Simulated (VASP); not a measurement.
# Cr (Im-3m) in VASP: notebook, part 2 of 2

VASP 6.6.1.

## (3) Single point, r2SCAN

POSCAR reads:

```
Cr
1.0
   -1.4149597590      1.4149597590      1.4149597590
    1.4149597590     -1.4149597590      1.4149597590
    1.4149597590      1.4149597590     -1.4149597590
Cr
1
Direct
    0.0000000000      0.0000000000      0.0000000000
```

INCAR.step1 reads:

```
SYSTEM = Cr
PREC     = Accurate       ! precision mode
ENCUT    = 520            ! plane-wave cutoff, eV
ISMEAR   = -1             ! smearing method
SIGMA    = 0.1            ! smearing width, eV
LREAL    = .FALSE.        ! projectors in reciprocal space
LASPH    = .TRUE.         ! aspherical terms in the spheres
NELM     = 60             ! most SCF steps
NBANDS   = 12             ! bands
GGA      = PE             ! functional
ALGO     = Normal         ! electronic algorithm
EDIFF    = 1E-4           ! SCF threshold, eV
LWAVE    = .TRUE.         ! write WAVECAR
LCHARG   = .FALSE.        ! write CHGCAR
```

INCAR.step2 reads:

```
SYSTEM = Cr
PREC     = Accurate       ! precision mode
ENCUT    = 520            ! plane-wave cutoff, eV
EDIFF    = 1E-6           ! SCF threshold, eV
ISMEAR   = -1             ! smearing method
SIGMA    = 0.1            ! smearing width, eV
LREAL    = .FALSE.        ! projectors in reciprocal space
LASPH    = .TRUE.         ! aspherical terms in the spheres
NELM     = 60             ! most SCF steps
ALGO     = Normal         ! electronic algorithm
ISIF     = 2              ! what is computed and relaxed
LWAVE    = .FALSE.        ! write WAVECAR
LCHARG   = .FALSE.        ! write CHGCAR
METAGGA  = R2SCAN         ! meta-GGA
LMIXTAU  = .TRUE.       
NBANDS   = 12             ! bands
ISTART   = 1
```

KPOINTS reads:

```
Automatic mesh
0
G
  25 25 25
  0 0 0
```

Potentials or basis: VASP PAW PBE potentials, release 64 (Cr_pv).

Started as:

```
cat potpaw_PBE.64/Cr_pv/POTCAR > POTCAR
cp INCAR.step1 INCAR
mpirun -np 1 vasp_std > vasp.out
cp INCAR.step2 INCAR
mpirun -np 1 vasp_std > vasp.out
```

It took 2.1 min on 1 thread of Intel Xeon 6975P-C, shared host; peak memory 0.17 GiB.

It converged, with:

```
Free energy            : -14.8162 eV
Pressure               : 0.6 GPa
Band gap on the k mesh : zero (band 6 reaches 13.71 eV, above the bottom of band 7 at 10.21 eV)
```

Levels at points of the mesh, in eV from the Fermi level:
```tsv
k point	band 3	band 4	band 5	band 6	band 7	band 8	band 9	band 10
(0.00, 0.00, 0.00)	-44.31	-8.49	-0.99	-0.99	-0.99	1.44	1.44	3.22
```

Caveat: the PAW data sets were made with another functional, which shifts forces and pressure a little; the run has no spin polarisation. Spin polarisation is off, so any magnetic state and its effect on volume and gap are missing.

## (4) Single point, r2SCAN, collinear spin, antiferromagnetic start (volume scaled by 1.08)

POSCAR reads:

```
Cr
1.0
    3.0406446583      0.0000000000      0.0000000000
    0.0000000000      3.0406446583      0.0000000000
    0.0000000000      0.0000000000      3.0406446583
Cr
2
Direct
    0.0000000000      0.0000000000      0.0000000000
    0.5000000000      0.5000000000      0.5000000000
```

INCAR.step1 reads:

```
SYSTEM = Cr
PREC     = Accurate       ! precision mode
ENCUT    = 520            ! plane-wave cutoff, eV
ISMEAR   = -1             ! smearing method
SIGMA    = 0.05           ! smearing width, eV
LREAL    = .False.        ! projectors in reciprocal space
LASPH    = .True.         ! aspherical terms in the spheres
NELM     = 150            ! most SCF steps
ISPIN    = 2              ! spin polarisation
MAGMOM   = 2.525 -2.525   ! initial moments
LMAXMIX  = 4              ! l up to which the mixer works
NBANDS   = 23             ! bands
GGA      = PE             ! functional
ALGO     = Normal         ! electronic algorithm
EDIFF    = 1E-4           ! SCF threshold, eV
LWAVE    = .True.         ! write WAVECAR
LCHARG   = .False.        ! write CHGCAR
```

INCAR.step2 reads:

```
SYSTEM = Cr
PREC     = Accurate       ! precision mode
ENCUT    = 520            ! plane-wave cutoff, eV
EDIFF    = 1E-6           ! SCF threshold, eV
ISMEAR   = -1             ! smearing method
SIGMA    = 0.05           ! smearing width, eV
LREAL    = .False.        ! projectors in reciprocal space
LASPH    = .True.         ! aspherical terms in the spheres
NELM     = 150            ! most SCF steps
ALGO     = Normal         ! electronic algorithm
ISIF     = 2              ! what is computed and relaxed
LWAVE    = .False.        ! write WAVECAR
LCHARG   = .False.        ! write CHGCAR
ISPIN    = 2              ! spin polarisation
MAGMOM   = 2.525 -2.525   ! initial moments
LORBIT   = 11             ! projections on sites
LMAXMIX  = 4              ! l up to which the mixer works
METAGGA  = R2SCAN         ! meta-GGA
LMIXTAU  = .True.       
NBANDS   = 23             ! bands
ISTART   = 1
```

KPOINTS reads:

```
Automatic mesh
0
Gamma
  17 17 17
  0 0 0
```

Started as:

```
cat potpaw_PBE.64/Cr_pv/POTCAR > POTCAR
cp INCAR.step1 INCAR
mpirun -np 1 vasp_std > vasp.out
cp INCAR.step2 INCAR
mpirun -np 1 vasp_std > vasp.out
```

Wall time 4 min (1 thread of Intel Xeon Platinum 8559C (Emerald Rapids), shared host); peak memory 0.26 GiB.

The run converged. Its results:

```yaml
Free_energy: -30.1036 eV
Pressure: -6.8 GPa
Band_gap_on_the_k_mesh: 0.12 eV
Net_moment: 0.00 μB per cell
Site_moments: Cr +2.97, -2.97 μB
Valence_electrons_inside_the_program's_atomic_spheres: Cr 10.95
```

Levels at points of the mesh, in eV from the valence-band top:
Spin up:
| k point | band 10 | band 11 | band 12 | band 13 | band 14 | band 15 |
| --- | --- | --- | --- | --- | --- | --- |
| (0.00, 0.00, 0.00) | -1.50 | -1.50 | -1.50 | 1.02 | 1.75 | 1.75 |
Spin down:
```csv
k point,band 10,band 11,band 12,band 13,band 14,band 15
"(0.00, 0.00, 0.00)",-1.50,-1.50,-1.50,1.02,1.75,1.75
```

Caveat: the PAW data sets were made with another functional, which shifts forces and pressure a little.

## (5) Single point, r2SCAN, collinear spin, antiferromagnetic start (volume scaled by 1.12)

POSCAR reads:

```
Cr
1.0
    3.0777293456      0.0000000000      0.0000000000
    0.0000000000      3.0777293456      0.0000000000
    0.0000000000      0.0000000000      3.0777293456
Cr
2
Direct
    0.0000000000      0.0000000000      0.0000000000
    0.5000000000      0.5000000000      0.5000000000
```

INCAR.step1 reads:

```
ALGO = Normal
EDIFF = 1E-4
ENCUT = 520
GGA = PE
ISMEAR = -1
ISPIN = 2
LASPH = True
LCHARG = False
LMAXMIX = 4
LREAL = False
LWAVE = True
MAGMOM = 2.525 -2.525
NBANDS = 23
NELM = 150
PREC = Accurate
SIGMA = 0.05
```

INCAR.step2 reads:

```
ALGO = Normal
EDIFF = 1E-6
ENCUT = 520
ISIF = 2
ISMEAR = -1
ISPIN = 2
ISTART = 1
LASPH = True
LCHARG = True
LELF = True
LMAXMIX = 4
LMIXTAU = True
LORBIT = 11
LREAL = False
LVHAR = True
LWAVE = False
MAGMOM = 2.525 -2.525
METAGGA = R2SCAN
NBANDS = 23
NELM = 150
PREC = Accurate
SIGMA = 0.05
```

KPOINTS reads:

```
k-points
0
Gamma
  17 17 17
```

Started as:

```
cat potpaw_PBE.64/Cr_pv/POTCAR > POTCAR
cp INCAR.step1 INCAR
mpirun -np 1 vasp_std > vasp.out
cp INCAR.step2 INCAR
mpirun -np 1 vasp_std > vasp.out
```

Run time: 4.3 min. Hardware: 1 thread of Intel Xeon Platinum 8559C (Emerald Rapids), shared host; peak memory 0.26 GiB.

The run converged. Its results:

```yaml
Free_energy: -30.0515 eV
Pressure: -9.5 GPa
Band_gap_on_the_k_mesh: 0.10 eV
Net_moment: 0.00 μB per cell
Site_moments: Cr +3.08, -3.08 μB
Valence_electrons_inside_the_program's_atomic_spheres: Cr 10.89
```

Levels at points of the mesh, in eV from the valence-band top:
Spin up:
```csv
k point,band 10,band 11,band 12,band 13,band 14,band 15
"(0.00, 0.00, 0.00)",-1.44,-1.44,-1.44,1.10,1.86,1.86
```
Spin down:
| k point | band 10 | band 11 | band 12 | band 13 | band 14 | band 15 |
| --- | --- | --- | --- | --- | --- | --- |
| (0.00, 0.00, 0.00) | -1.44 | -1.44 | -1.44 | 1.10 | 1.86 | 1.86 |

Caveat: the PAW data sets were made with another functional, which shifts forces and pressure a little.

## (6) Single point, r2SCAN, collinear spin, antiferromagnetic start (volume scaled by 0.88)

POSCAR reads:

```
Cr
1.0
    2.8400019744      0.0000000000      0.0000000000
    0.0000000000      2.8400019744      0.0000000000
    0.0000000000      0.0000000000      2.8400019744
Cr
2
Direct
    0.0000000000      0.0000000000      0.0000000000
    0.5000000000      0.5000000000      0.5000000000
```

INCAR.step1 reads:

```
SYSTEM = Cr
PREC = Accurate ; ENCUT = 520
ISMEAR = -1 ; SIGMA = 0.05
LREAL = .FALSE. ; LASPH = .TRUE.
NELM = 150 ; ISPIN = 2
MAGMOM = 2.525 -2.525 ; LMAXMIX = 4
NBANDS = 23 ; GGA = PE
ALGO = Normal ; EDIFF = 1E-4
LWAVE = .TRUE. ; LCHARG = .FALSE.
```

INCAR.step2 reads:

```
SYSTEM = Cr
PREC = Accurate ; ENCUT = 520
EDIFF = 1E-7 ; ISMEAR = -1
SIGMA = 0.05 ; LREAL = .FALSE.
LASPH = .TRUE. ; NELM = 150
ALGO = Normal ; ISIF = 2
LWAVE = .FALSE. ; LCHARG = .FALSE.
ISPIN = 2 ; MAGMOM = 2.525 -2.525
LORBIT = 11 ; LMAXMIX = 4
METAGGA = R2SCAN ; LMIXTAU = .TRUE.
NBANDS = 23 ; ISTART = 1
```

KPOINTS reads:

```
regular mesh
0
G
  17 17 17
  0 0 0
```

Potentials or basis: VASP PAW PBE potentials, release 64 (Cr_pv).

Started as:

```
cat potpaw_PBE.64/Cr_pv/POTCAR > POTCAR
cp INCAR.step1 INCAR
mpirun -np 1 vasp_std > vasp.out
cp INCAR.step2 INCAR
mpirun -np 1 vasp_std > vasp.out
```

Run time: 6.3 min. Hardware: 1 thread of Intel Xeon 6975P-C, shared host; peak memory 0.25 GiB.

It converged, with:

```yaml
Free_energy: -29.9842 eV
Pressure: 18.5 GPa
Band_gap_on_the_k_mesh: zero (filled and empty bands overlap)
Net_moment: 0.00 μB per cell
Site_moments: Cr +2.09, -2.09 μB
Valence_electrons_inside_the_program's_atomic_spheres: Cr 11.31
```

Levels at points of the mesh, in eV from the Fermi level:
Spin up:
```csv
k point,band 8,band 9,band 10,band 11,band 12,band 13,band 14,band 15,band 16,band 17
"(0.00, 0.00, 0.00)",-4.58,-4.58,-1.30,-1.30,-1.30,1.49,1.71,1.71,3.26,3.26
```
Spin down:
```
           k point  band 9  band 10  band 11  band 12  band 13  band 14  band 15  band 16
(0.00, 0.00, 0.00)   -4.58    -1.30    -1.30    -1.30     1.49     1.71     1.71     3.26
```

Caveat: the PAW data sets were made with another functional, which shifts forces and pressure a little.

## (7) Summary

| spin | cell | k mesh | smearing | gap on the mesh (eV) | pressure (GPa) | moment (μB) |
| --- | --- | --- | --- | --- | --- | --- |
| off | a = 2.451 Å, angles 109.5°, 1 atom | 15 × 15 × 15 | gaussian 1 eV | none | 4.1 | - |
| off | a = 2.451 Å, angles 109.5°, 1 atom | 25 × 25 × 25 | fermi-dirac 0.1 eV | none | 0.6 | - |
| collinear, antiferromagnetic start | a = 3.041 Å, 2 atoms | 17 × 17 × 17 | fermi-dirac 0.05 eV | 0.12 | -6.8 | 0.00 |
| collinear, antiferromagnetic start | a = 3.078 Å, 2 atoms | 17 × 17 × 17 | fermi-dirac 0.05 eV | 0.10 | -9.5 | 0.00 |
| collinear, antiferromagnetic start | a = 2.840 Å, 2 atoms | 17 × 17 × 17 | fermi-dirac 0.05 eV | none | 18.5 | 0.00 |

Alike in all rows: task single point; level r2SCAN; potentials or basis VASP PAW PBE potentials, release 64 (Cr_pv); cutoff (eV) 520.

Caveats: the PAW data sets were made with another functional, which shifts forces and pressure a little.

Absolute energies hang on the potentials; compare differences alone.
